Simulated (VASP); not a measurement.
# Al in VASP: single point with PBE

Aim: the single point of Al with PBE.

Program: VASP 6.6.1. These are calculated values, not measurements. Logs are shortened: lines on timing, memory, paths and dates and some standing lists are left out, and cuts for length are marked.

## Step 1: The cell of the first run

The cell holds a slab with vacuum, 4 atoms: a = 2.920 Å, b = 2.920 Å, c = 30.133 Å, α = 90.00°, β = 90.00°, γ = 120.00°.

## Step 2: Single point, PBE

The input, INCAR:

```
SYSTEM = Al
ALGO = Normal
DIPOL = 0.5 0.5 0.685
EDIFF = 1E-6
ENCUT = 400
GGA = PE
GGA_COMPAT = .FALSE.
IDIPOL = 3
ISIF = 2
ISMEAR = 1
LASPH = .TRUE.
LCHARG = .FALSE.
LDIPOL = .TRUE.
LREAL = .FALSE.
LWAVE = .FALSE.
NBANDS = 14
NELM = 120
NELMDL = -8
PREC = Accurate
SIGMA = 0.1
```

The input, KPOINTS:

```
k-points
0
G
  21 21 1
  0 0 0
```

The input, POSCAR:

```
Al
1.0
    1.4602435473      2.5292160153      0.0000000000
   -2.9204870946      0.0000000000      0.0000000000
    0.0000000000      0.0000000000     30.1328597695
Al
4
Direct
    0.0000000000      0.0000000000      0.5693914037
    0.6666666667      0.3333333333      0.6462242550
    0.3333333333      0.6666666667      0.7237949663
    0.0000000000      0.0000000000      0.8014795109
```

Potentials or basis: VASP PAW PBE potentials, release 64 (Al).

Launch:

```console
cat potpaw_PBE.64/Al/POTCAR > POTCAR
mpirun -np 1 vasp_std > vasp.out
```

OUTCAR:

```text
SYSTEM = Al
   EDIFF = 1E-6
   ENCUT = 400
   GGA = PE
   ISIF = 2
   ISMEAR = 1
   LASPH = .TRUE.
   LREAL = .FALSE.
   NELM = 120
   NELMDL = -8
   PREC = Accurate

 ion  position               nearest neighbor table
   1  0.000  0.000  0.569-   2 2.86   2 2.86   2 2.86
   2  0.667  0.333  0.646-   1 2.86   1 2.86   1 2.86   3 2.88   3 2.88   3 2.88
   3  0.333  0.667  0.724-   2 2.88   2 2.88   2 2.88   4 2.88   4 2.88   4 2.88
   4  0.000  0.000  0.801-   3 2.88   3 2.88   3 2.88

  LATTYP: Found a hexagonal cell.
 ALAT       =     2.9204870946
 C/A-ratio  =    10.3177513866

  Lattice vectors:

 A1 = (   1.4602435473,   2.5292160153,   0.0000000000)
 A2 = (  -2.9204870946,   0.0000000000,   0.0000000000)
 A3 = (   0.0000000000,   0.0000000000,  30.1328597695)

Analysis of symmetry for initial positions (statically):
=====================================================================
 Subroutine PRICEL returns:
 Original cell was already a primitive cell.

 Routine SETGRP: Setting up the symmetry group for a
 hexagonal supercell.

 Subroutine GETGRP returns: Found  6 space group operations
 (whereof  6 operations were pure point group operations)
 out of a pool of 24 trial point group operations.

The static configuration has the point symmetry C_3v.

Analysis of symmetry for dynamics (positions and initial velocities):
=====================================================================
 Subroutine PRICEL returns:
 Original cell was already a primitive cell.

 Routine SETGRP: Setting up the symmetry group for a
 hexagonal supercell.

 Subroutine GETGRP returns: Found  6 space group operations
 (whereof  6 operations were pure point group operations)
 out of a pool of 24 trial point group operations.

The dynamic configuration has the point symmetry C_3v.

 Subroutine INISYM returns: Found  6 space group operations
 (whereof  6 operations are pure point group operations),
 and found     1 'primitive' translations

----------------------------------------------------------------------------------------

                                     Primitive cell

  volume of cell :     222.5777

  direct lattice vectors                    reciprocal lattice vectors
     1.460243547  2.529216015  0.000000000     0.000000000  0.395379435  0.000000000
    -2.920487095  0.000000000  0.000000000    -0.342408635  0.197689718  0.000000000
     0.000000000  0.000000000 30.132859770     0.000000000  0.000000000  0.033186362

  length of vectors
     2.920487095  2.920487095 30.132859770     0.395379435  0.395379435  0.033186362

  position of ions in fractional coordinates (direct lattice)
     0.000000000  0.000000000  0.569391404
     0.666666667  0.333333333  0.646224255
     0.333333333  0.666666667  0.723794966
     0.000000000  0.000000000  0.801479511

  ion indices of the primitive-cell ions
   primitive index   ion index
                 1           1
                 2           2
                 3           3
                 4           4

----------------------------------------------------------------------------------------

 KPOINTS: k-points

Automatic generation of k-mesh.
 Grid dimensions read from file:
 generate k-points for:   21   21    1

 Generating k-lattice:

  Cartesian coordinates                     Fractional coordinates (reciprocal lattice)
     0.000000000  0.018827592  0.000000000     0.047619048  0.000000000  0.000000000
    -0.016305173  0.009413796  0.000000000     0.000000000  0.047619048  0.000000000
     0.000000000  0.000000000  0.033186362     0.000000000  0.000000000  1.000000000

  Length of vectors
     0.018827592  0.018827592  0.033186362

  Shift w.r.t. Gamma in fractional coordinates (k-lattice)
     0.000000000  0.000000000  0.000000000

 Subroutine IBZKPT returns following result:
 ===========================================

 Found     48 irreducible k-points:

 Following reciprocal coordinates:
            Coordinates               Weight
  0.000000  0.000000  0.000000      1.000000
  0.047619  0.000000  0.000000      6.000000
  0.095238  0.000000  0.000000      6.000000
  0.142857  0.000000  0.000000      6.000000
  0.190476  0.000000  0.000000      6.000000
  0.238095  0.000000  0.000000      6.000000
[... 16 lines left out ...]
  0.142857  0.095238  0.000000     12.000000
  0.190476  0.095238  0.000000     12.000000
 [... further k-points ...]
   k-points           NKPTS =     48   k-points in BZ     NKDIM =     48   number of bands    NBANDS=     14
   number of dos      NEDOS =    301   number of ions     NIONS =      4
   total plane-waves  NPLWV =  80000
   dimension x,y,z NGX =    20 NGY =   20 NGZ =  200
   dimension x,y,z NGXF=    40 NGYF=   40 NGZF=  400
   ions per type =               4
   NGX,Y,Z   is equivalent  to a cutoff of  11.38, 11.38, 11.03 a.u.
   NGXF,Y,Z  is equivalent  to a cutoff of  22.77, 22.77, 22.07 a.u.
 SYSTEM =  Al
   PREC   = accura    normal or accurate (medium, high low for compatibility)
   ISTART =      0    job   : 0-new  1-cont  2-samecut
   ICHARG =      2    charge: 1-file 2-atom 10-const
   ISPIN  =      1    spin polarized calculation?
   LNONCOLLINEAR =      F non collinear calculations
   LSORBIT =      F    spin-orbit coupling
   LASPH  =      T    aspherical Exc in radial PAW
   ENCUT  =  400.0 eV  29.40 Ry    5.42 a.u.   4.76  4.76 49.14*2*pi/ulx,y,z
   NELM   =    120;   NELMIN=  2; NELMDL= -8     # of ELM steps
   EDIFF  = 0.1E-05   stopping-criterion for ELM
   LREAL  =      F    real-space projection
   EDIFFG = 0.1E-04   stopping-criterion for IOM
   NSW    =      0    number of steps for IOM
   IBRION =     -1    ionic relax: 0-MD 1-quasi-New 2-CG
   NFREE  =      0    steps in history (QN), initial steepest desc. (CG)
   ISIF   =      2    stress and relaxation
   ISYM   =      2    0-nonsym 1-usesym 2-fastsym
   POTIM  = 0.5000    time-step for ionic-motion
   TEBEG  =    0.0;   TEEND  =   0.0 temperature during run
   PSTRESS=    0.0 pullay stress
   NELECT =      12.0000    total number of electrons
   NUPDOWN=      -1.0000    fix difference up-down
   EMIN   =  10.00;   EMAX   =-10.00  energy-range for DOS
   EFERMI =   0.00;   METHOD = LEGACY
   ISMEAR =     1;   SIGMA  =   0.10  broadening in eV -4-tet -1-fermi 0-gaus
   EFERMI_NEDOS =   21; number of points for ismear=-14 and -15
   IALGO  =     38    algorithm
   IMIX   =      4    mixing-type and parameters
     AMIX     =   0.40;   BMIX     =  1.00
     AMIX_MAG =   1.60;   BMIX_MAG =  1.00
  volume/ion in A,a.u.               =      55.64       375.51
  Fermi-wavevector in a.u.,A,eV,Ry     =   0.618455  1.168710  5.204045  0.382487
  Thomas-Fermi vector in A             =   1.676903
   LORBIT       =      0    0 simple, 1 ext, 2 COOP (PROOUT), +10 PAW based schemes
   GGA     = PE    functional components
   LHFCALC =     F    Hartree Fock is set to
   AEXX    =    0.0000 exact exchange contribution
   IVDW    =     0    specifies the selected vdW correction
   LEPSILON=     F    determine dielectric tensor
   LRPA    =     F    only Hartree local field effects (RPA)
 non-spin polarized calculation
 Methfessel and Paxton  Order N= 1 SIGMA  =   0.10
  energy-cutoff  :      400.00
  volume of cell :      222.58
 maximum number of plane-waves:      4072
 NGX is ok and might be reduce to    20

 dipolmoment           0.000000      0.000000      0.001762 electrons x Angstroem

 number of electron      12.0000000 magnetization

 dipolmoment           0.000000      0.000000     -0.000368 electrons x Angstroem

 Free energy of the ion-electron system (eV)
  ---------------------------------------------------
  ext. energy  EPLUGINS =         0.00000000
  ---------------------------------------------------
  free energy    TOTEN  =       -14.15836285 eV

  energy without entropy =      -14.15883082  energy(sigma->0) =      -14.15851884

 E-fermi :  -0.3706     XC(G=0):  -3.7388

 val. band max:       -0.3945703295   @ k =   0.2857   0.2857   0.0000
 cond. band min:      -0.3518625415   @ k =   0.3810   0.0000   0.0000
 fundamental gap:      0.0427077880
 Fermi energy:        -0.3705586487

 k-point     1 :       0.0000    0.0000    0.0000
  band No.  band energies     occupation
      1     -10.8955      2.00000
      2      -9.8655      2.00000
      3      -8.2080      2.00000
      4      -5.9889      2.00000
      5      -3.5503      2.00000
      6      -0.6717      2.00017
      7       1.8602      0.00000
      8       3.1802      0.00000
      9       3.5727      0.00000
     10       4.1128      0.00000
     11       4.2396      0.00000
     12       5.4500      0.00000
     13       5.5077      0.00000
     14       7.2106      0.00000

 k-point     2 :       0.0476    0.0000    0.0000
  band No.  band energies     occupation
      1     -10.8431      2.00000
      2      -9.8134      2.00000
      3      -8.1563      2.00000
      4      -5.9372      2.00000
      5      -3.5011      2.00000
      6      -0.6226      2.00211
      7       1.9093      0.00000
      8       3.2319      0.00000
      9       3.6254      0.00000
     10       4.1643      0.00000
     11       4.2916      0.00000
     12       5.5009      0.00000
     13       5.5569      0.00000
     14       7.2531      0.00000
[... 343 lines left out ...]
      1      -9.9036      2.00000
      2      -8.8790      2.00000
      3      -7.2287      2.00000
      4      -5.0122      2.00000
      5      -2.6181      2.00000
      6       0.2418     -0.00000
      7       2.6968      0.00000
      8       3.8037      0.00000
      9       4.1987      0.00000
     10       4.5668      0.00000
     11       4.6904      0.00000
     12       4.8161      0.00000
     13       5.1752      0.00000
     14       5.2743      0.00000

 k-point    24 :       0.1905    0.0952    0.0000
  band No.  band energies     occupation
      1      -9.4361      2.00000
      2      -8.4140      2.00000
      3      -6.7675      2.00000
      4      -4.5539      2.00000
      5      -2.1799      2.00000
      6       0.6316     -0.00000
      7       2.1434      0.00000
      8       3.1464      0.00000
      9       3.2873      0.00000
     10       4.2301      0.00000
     11       4.6233      0.00000
     12       4.7083      0.00000
     13       5.0738      0.00000
     14       5.1904      0.00000

 [... further k-points ...]

------------------------ aborting loop because EDIFF is reached ----------------------------------------

 vacuum level on the upper side and lower side of the slab       (xc-potential included)        -0.113        -0.104

  FORCE on cell =-STRESS in cart. coord.  units (eV):
  Direction    XX          YY          ZZ          XY          YZ          ZX
  --------------------------------------------------------------------------------------
  -------------------------------------------------------------------------------------
  Total       -2.4134894     -2.4134894     -0.6540509      0.0000000     -0.0000000      0.0000000
  in kB      -17.3729840    -17.3729840     -4.7080444      0.0000000     -0.0000000      0.0000000
  external PRESSURE =     -13.1513374 kB  Pullay stress =       0.0000000 kB

 VOLUME and BASIS-vectors are now :
 -----------------------------------------------------------------------------
  energy-cutoff  :      400.00
  volume of cell :      222.58
      direct lattice vectors                 reciprocal lattice vectors
     1.460243547  2.529216015  0.000000000     0.000000000  0.395379435  0.000000000
    -2.920487095  0.000000000  0.000000000    -0.342408635  0.197689718  0.000000000
     0.000000000  0.000000000 30.132859770     0.000000000  0.000000000  0.033186362

 POSITION                                       TOTAL-FORCE (eV/Angst)
 -----------------------------------------------------------------------------------
      0.00000      0.00000     17.15739         0.000000      0.000000      0.024313
      0.00000      1.68614     19.47258        -0.000000     -0.000000      0.136020
     -1.46024      0.84307     21.81001        -0.000000      0.000000     -0.068978
      0.00000      0.00000     24.15087         0.000000      0.000000     -0.091355
 -----------------------------------------------------------------------------------
    total drift:                                0.000000     -0.000000      0.000001

  FREE ENERGIE OF THE ION-ELECTRON SYSTEM (eV)
  ---------------------------------------------------
  free  energy   TOTEN  =       -14.1583628499 eV

  energy  without entropy=      -14.1588308207  energy(sigma->0) =      -14.15851884

 vacuum level on the upper side and lower side of the slab         3.509         3.518
```

Run time: 2.8 min. Hardware: 1 thread of Intel Xeon (Emerald Rapids), shared host; peak memory 0.29 GiB.

Results:

```yaml
Free_energy: -14.1584 eV
Largest_force: 0.136 eV/Å
Band_gap_on_the_k_mesh: zero (bands 6 and 7 overlap by 2.21 eV)
```

Forces in eV/Å, atoms in the order of the input:
```
Al   0.000  0.000  0.024
Al   0.000  0.000  0.136
Al   0.000  0.000 -0.069
Al   0.000  0.000 -0.091
```

The gap in the log of VASP goes by the Fermi energy; the results here count the filled bands.